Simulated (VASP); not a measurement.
# ZnS (F-43m) in VASP: further runs

The runs below take ZnS through single point, with PBE.

Program: VASP 6.6.1. These are calculated values, not measurements. Logs are shortened: lines on timing, memory, paths and dates and some standing lists are left out, and cuts for length are marked.

### Step 1. The cell of the first run

The structure is cubic, space group F-43m (No. 216). The conventional cell has a = 5.370 Å, b = 5.370 Å, c = 5.370 Å, α = 90.00°, β = 90.00°, γ = 90.00°. Zn (site symmetry -43m) has 4 S at 2.33 Å within 3.1 Å. S (site symmetry -43m) has 4 Zn at 2.33 Å within 3.1 Å.

### Step 2. Single point, PBE

Input file INCAR:

```
SYSTEM = ZnS
PREC     = Accurate       ! precision mode
ENCUT    = 500            ! plane-wave cutoff, eV
EDIFF    = 1E-6           ! SCF threshold, eV
ISMEAR   = 0              ! smearing method
SIGMA    = 0.02           ! smearing width, eV
LREAL    = .FALSE.        ! projectors in reciprocal space
LASPH    = .TRUE.         ! aspherical terms in the spheres
NELM     = 120            ! most SCF steps
ALGO     = Normal         ! electronic algorithm
ISIF     = 2              ! what is computed and relaxed
LWAVE    = .FALSE.        ! write WAVECAR
LCHARG   = .FALSE.        ! write CHGCAR
GGA      = PE             ! functional
NBANDS   = 16             ! bands
GGA_COMPAT= .FALSE.
```

Input file KPOINTS:

```
regular mesh
0
G
  10 10 10
  0 0 0
```

Input file POSCAR:

```
ZnS
1.0
    0.0000000000      2.6850000000      2.6850000000
    2.6850000000      0.0000000000      2.6850000000
    2.6850000000      2.6850000000      0.0000000000
Zn S
1 1
Direct
    0.0000000000      0.0000000000      0.0000000000
    0.2500000000      0.2500000000      0.2500000000
```

Potentials or basis: VASP PAW PBE potentials, release 64 (Zn, S).

Command:

```console
cat potpaw_PBE.64/Zn/POTCAR potpaw_PBE.64/S/POTCAR > POTCAR
mpirun -np 1 vasp_std > vasp.out
```

OUTCAR:

```text
SYSTEM = ZnS
   PREC = Accurate
   ENCUT = 500
   EDIFF = 1E-6
   ISMEAR = 0
   LREAL = .FALSE.
   LASPH = .TRUE.
   NELM = 120
   ISIF = 2
   GGA = PE

 ion  position               nearest neighbor table
   1  0.000  0.000  0.000-   2 2.33   2 2.33   2 2.33   2 2.33
   2  0.250  0.250  0.250-   1 2.33   1 2.33   1 2.33   1 2.33

  LATTYP: Found a face centered cubic cell.
 ALAT       =     5.3700000000

  Lattice vectors:

 A1 = (   0.0000000000,   2.6850000000,   2.6850000000)
 A2 = (   2.6850000000,   0.0000000000,   2.6850000000)
 A3 = (   2.6850000000,   2.6850000000,   0.0000000000)

Analysis of symmetry for initial positions (statically):
=====================================================================
 Subroutine PRICEL returns:
 Original cell was already a primitive cell.

 Routine SETGRP: Setting up the symmetry group for a
 face centered cubic supercell.

 Subroutine GETGRP returns: Found 24 space group operations
 (whereof 24 operations were pure point group operations)
 out of a pool of 48 trial point group operations.

The static configuration has the point symmetry T_d .

Analysis of symmetry for dynamics (positions and initial velocities):
=====================================================================
 Subroutine PRICEL returns:
 Original cell was already a primitive cell.

 Routine SETGRP: Setting up the symmetry group for a
 face centered cubic supercell.

 Subroutine GETGRP returns: Found 24 space group operations
 (whereof 24 operations were pure point group operations)
 out of a pool of 48 trial point group operations.

The dynamic configuration has the point symmetry T_d .

 Subroutine INISYM returns: Found 24 space group operations
 (whereof 24 operations are pure point group operations),
 and found     1 'primitive' translations

----------------------------------------------------------------------------------------

                                     Primitive cell

  volume of cell :      38.7135

  direct lattice vectors                    reciprocal lattice vectors
     0.000000000  2.685000000  2.685000000    -0.186219739  0.186219739  0.186219739
     2.685000000  0.000000000  2.685000000     0.186219739 -0.186219739  0.186219739
     2.685000000  2.685000000  0.000000000     0.186219739  0.186219739 -0.186219739

  length of vectors
     3.797163415  3.797163415  3.797163415     0.322542050  0.322542050  0.322542050

  position of ions in fractional coordinates (direct lattice)
     0.000000000  0.000000000  0.000000000
     0.250000000  0.250000000  0.250000000

  ion indices of the primitive-cell ions
   primitive index   ion index
                 1           1
                 2           2

----------------------------------------------------------------------------------------

 KPOINTS: regular mesh

Automatic generation of k-mesh.
 Grid dimensions read from file:
 generate k-points for:   10   10   10

 Generating k-lattice:

  Cartesian coordinates                     Fractional coordinates (reciprocal lattice)
    -0.018621974  0.018621974  0.018621974     0.100000000  0.000000000  0.000000000
     0.018621974 -0.018621974  0.018621974     0.000000000  0.100000000  0.000000000
     0.018621974  0.018621974 -0.018621974     0.000000000  0.000000000  0.100000000

  Length of vectors
     0.032254205  0.032254205  0.032254205

  Shift w.r.t. Gamma in fractional coordinates (k-lattice)
     0.000000000  0.000000000  0.000000000

 Subroutine IBZKPT returns following result:
 ===========================================

 Found     47 irreducible k-points:

 Following reciprocal coordinates:
            Coordinates               Weight
  0.000000  0.000000  0.000000      1.000000
  0.100000  0.000000  0.000000      8.000000
  0.200000  0.000000  0.000000      8.000000
  0.300000  0.000000  0.000000      8.000000
  0.400000  0.000000  0.000000      8.000000
  0.500000  0.000000  0.000000      4.000000
[... 16 lines left out ...]
  0.300000  0.300000  0.000000      6.000000
  0.400000  0.300000  0.000000     24.000000
 [... further k-points ...]
   k-points           NKPTS =     47   k-points in BZ     NKDIM =     47   number of bands    NBANDS=     16
   number of dos      NEDOS =    301   number of ions     NIONS =      2
   total plane-waves  NPLWV =  21952
   dimension x,y,z NGX =    28 NGY =   28 NGZ =   28
   dimension x,y,z NGXF=    56 NGYF=   56 NGZF=   56
   ions per type =               1   1
   NGX,Y,Z   is equivalent  to a cutoff of  12.26, 12.26, 12.26 a.u.
   NGXF,Y,Z  is equivalent  to a cutoff of  24.52, 24.52, 24.52 a.u.
 SYSTEM =  ZnS
   PREC   = accura    normal or accurate (medium, high low for compatibility)
   ISTART =      0    job   : 0-new  1-cont  2-samecut
   ICHARG =      2    charge: 1-file 2-atom 10-const
   ISPIN  =      1    spin polarized calculation?
   LNONCOLLINEAR =      F non collinear calculations
   LSORBIT =      F    spin-orbit coupling
   LASPH  =      T    aspherical Exc in radial PAW
   ENCUT  =  500.0 eV  36.75 Ry    6.06 a.u.   6.92  6.92  6.92*2*pi/ulx,y,z
   NELM   =    120;   NELMIN=  2; NELMDL= -5     # of ELM steps
   EDIFF  = 0.1E-05   stopping-criterion for ELM
   LREAL  =      F    real-space projection
   EDIFFG = 0.1E-04   stopping-criterion for IOM
   NSW    =      0    number of steps for IOM
   IBRION =     -1    ionic relax: 0-MD 1-quasi-New 2-CG
   NFREE  =      0    steps in history (QN), initial steepest desc. (CG)
   ISIF   =      2    stress and relaxation
   ISYM   =      2    0-nonsym 1-usesym 2-fastsym
   POTIM  = 0.5000    time-step for ionic-motion
   TEBEG  =    0.0;   TEEND  =   0.0 temperature during run
   PSTRESS=    0.0 pullay stress
   NELECT =      18.0000    total number of electrons
   NUPDOWN=      -1.0000    fix difference up-down
   EMIN   =  10.00;   EMAX   =-10.00  energy-range for DOS
   EFERMI =   0.00;   METHOD = LEGACY
   ISMEAR =     0;   SIGMA  =   0.02  broadening in eV -4-tet -1-fermi 0-gaus
   EFERMI_NEDOS =   21; number of points for ismear=-14 and -15
   IALGO  =     38    algorithm
   IMIX   =      4    mixing-type and parameters
     AMIX     =   0.40;   BMIX     =  1.00
     AMIX_MAG =   1.60;   BMIX_MAG =  1.00
  volume/ion in A,a.u.               =      19.36       130.63
  Fermi-wavevector in a.u.,A,eV,Ry     =   1.268269  2.396681 21.885056  1.608506
  Thomas-Fermi vector in A             =   2.401373
   LORBIT       =      0    0 simple, 1 ext, 2 COOP (PROOUT), +10 PAW based schemes
   GGA     = PE    functional components
   LHFCALC =     F    Hartree Fock is set to
   AEXX    =    0.0000 exact exchange contribution
   IVDW    =     0    specifies the selected vdW correction
   LEPSILON=     F    determine dielectric tensor
   LRPA    =     F    only Hartree local field effects (RPA)
 non-spin polarized calculation
 Gauss-broadening in eV      SIGMA  =   0.02
  energy-cutoff  :      500.00
  volume of cell :       38.71
 maximum number of plane-waves:       998
   NGX = 13   NGY = 13   NGZ = 13

 number of electron      18.0000012 magnetization

 Free energy of the ion-electron system (eV)
  ---------------------------------------------------
  ext. energy  EPLUGINS =         0.00000000
  ---------------------------------------------------
  free energy    TOTEN  =        -6.83540043 eV

  energy without entropy =       -6.83540043  energy(sigma->0) =       -6.83540043

 E-fermi :   2.4198     XC(G=0):  -9.7198

 val. band max:        2.2852790813   @ k =   0.0000   0.0000   0.0000
 cond. band min:       4.4830201859   @ k =   0.0000   0.0000   0.0000
 fundamental gap:      2.1977411046
 Fermi energy:         2.4197530622

 k-point     1 :       0.0000    0.0000    0.0000
  band No.  band energies     occupation
      1     -10.9891      2.00000
      2      -4.1310      2.00000
      3      -4.1310      2.00000
      4      -4.1310      2.00000
      5      -3.6100      2.00000
      6      -3.6100      2.00000
[... 8 lines left out ...]
     15      14.0700      0.00000
     16      14.2626      0.00000

 k-point     2 :       0.1000    0.0000    0.0000
  band No.  band energies     occupation
      1     -10.9110      2.00000
      2      -4.1322      2.00000
      3      -4.1166      2.00000
      4      -4.1166      2.00000
      5      -3.6114      2.00000
      6      -3.6114      2.00000
[... 8 lines left out ...]
     15      13.6223      0.00000
     16      14.8517      0.00000

 k-point     3 :       0.2000    0.0000    0.0000
  band No.  band energies     occupation
      1     -10.6953      2.00000
      2      -4.1171      2.00000
      3      -4.0812      2.00000
      4      -4.0812      2.00000
      5      -3.6114      2.00000
      6      -3.6114      2.00000
[... 8 lines left out ...]
     15      13.2000      0.00000
     16      14.8749      0.00000

 k-point     4 :       0.3000    0.0000    0.0000
  band No.  band energies     occupation
      1     -10.4017      2.00000
      2      -4.0432      2.00000
      3      -4.0432      2.00000
      4      -4.0315      2.00000
      5      -3.6027      2.00000
      6      -3.6027      2.00000
[... 8 lines left out ...]
     15      13.5783      0.00000
     16      14.3009      0.00000
[... 324 lines left out ...]
 k-point    22 :      -0.2000    0.2000    0.0000
  band No.  band energies     occupation
      1     -10.3022      2.00000
      2      -4.0328      2.00000
      3      -4.0176      2.00000
      4      -4.0071      2.00000
      5      -3.6329      2.00000
      6      -3.5706      2.00000
[... 8 lines left out ...]
     15      15.2408      0.00000
     16      16.9889      0.00000

 k-point    23 :       0.3000    0.3000    0.0000
  band No.  band energies     occupation
      1     -10.2045      2.00000
      2      -4.1937      2.00000
      3      -3.9223      2.00000
      4      -3.9223      2.00000
      5      -3.6433      2.00000
      6      -3.5581      2.00000
[... 8 lines left out ...]
     15      15.1437      0.00000
     16      19.1121      0.00000

 k-point    24 :       0.4000    0.3000    0.0000
  band No.  band energies     occupation
      1      -9.9948      2.00000
      2      -4.1601      2.00000
      3      -3.8753      2.00000
      4      -3.8664      2.00000
      5      -3.5868      2.00000
      6      -3.5500      2.00000
[... 8 lines left out ...]
     15      15.6933      0.00000
     16      18.2720      0.00000

 [... further k-points ...]

------------------------ aborting loop because EDIFF is reached ----------------------------------------

  FORCE on cell =-STRESS in cart. coord.  units (eV):
  Direction    XX          YY          ZZ          XY          YZ          ZX
  --------------------------------------------------------------------------------------
  -------------------------------------------------------------------------------------
  Total        0.7915238      0.7915238      0.7915238      0.0000000      0.0000000      0.0000000
  in kB       32.7575720     32.7575720     32.7575720      0.0000000      0.0000000      0.0000000
  external PRESSURE =      32.7575720 kB  Pullay stress =       0.0000000 kB

 VOLUME and BASIS-vectors are now :
 -----------------------------------------------------------------------------
  energy-cutoff  :      500.00
  volume of cell :       38.71
      direct lattice vectors                 reciprocal lattice vectors
     0.000000000  2.685000000  2.685000000    -0.186219739  0.186219739  0.186219739
     2.685000000  0.000000000  2.685000000     0.186219739 -0.186219739  0.186219739
     2.685000000  2.685000000  0.000000000     0.186219739  0.186219739 -0.186219739

 POSITION                                       TOTAL-FORCE (eV/Angst)
 -----------------------------------------------------------------------------------
      0.00000      0.00000      0.00000        -0.000000     -0.000000     -0.000000
      1.34250      1.34250      1.34250         0.000000      0.000000      0.000000
 -----------------------------------------------------------------------------------
    total drift:                                0.000001      0.000001      0.000001

  FREE ENERGIE OF THE ION-ELECTRON SYSTEM (eV)
  ---------------------------------------------------
  free  energy   TOTEN  =        -6.8354004297 eV

  energy  without entropy=       -6.8354004297  energy(sigma->0) =       -6.83540043
```

Run time: 33 s. Hardware: 1 thread of Intel Xeon (Emerald Rapids), shared host; peak memory 0.17 GiB.

Results:

| Quantity | Value |
| --- | --- |
| Free energy | -6.8354 eV |
| Pressure | 3.3 GPa |
| Band gap on the k mesh | 2.20 eV |

Caveat: the cell stands under pressure.

### Step 3. Single point, PBE

Input file INCAR:

```
ALGO = Normal ; EDIFF = 1E-6
ENCUT = 500 ; GGA = PE
GGA_COMPAT = False ; ISIF = 2
ISMEAR = 0 ; LASPH = True
LCHARG = False ; LREAL = False
LWAVE = False ; NBANDS = 16
NELM = 120 ; PREC = Accurate
SIGMA = 0.02
```

Input file KPOINTS:

```
k-points
0
Gamma
  10 10 10
```

POSCAR is that of step 2.

Potentials or basis: VASP PAW PBE potentials, release 64 (Zn, S).

Command:

```console
cat potpaw_PBE.64/Zn/POTCAR potpaw_PBE.64/S/POTCAR > POTCAR
mpirun -np 1 vasp_std > vasp.out
```

It took 24 s on 1 thread of Intel Xeon 8481C, shared host; peak memory 0.17 GiB.

Results (log left out):

```
Free energy            : -6.8354 eV
Pressure               : 3.3 GPa
Band gap on the k mesh : 2.20 eV
```

Levels at points of the mesh, in eV from the valence-band top:
| k point | band 5 | band 6 | band 7 | band 8 | band 9 | band 10 | band 11 | band 12 | band 13 | band 14 |
| --- | --- | --- | --- | --- | --- | --- | --- | --- | --- | --- |
| (0.00, 0.00, 0.00) | -5.90 | -5.90 | 0.00 | 0.00 | 0.00 | 2.20 | 6.38 | 6.38 | 6.38 | 11.78 |
| (0.50, 0.00, 0.00) | -5.86 | -5.69 | -5.42 | -0.89 | -0.89 | 3.35 | 6.92 | 6.92 | 8.95 | 12.26 |
| (0.50, 0.50, 0.00) | -5.82 | -5.67 | -4.63 | -2.29 | -2.29 | 3.36 | 4.07 | 11.11 | 12.10 | 12.10 |

Caveat: the cell stands under pressure.
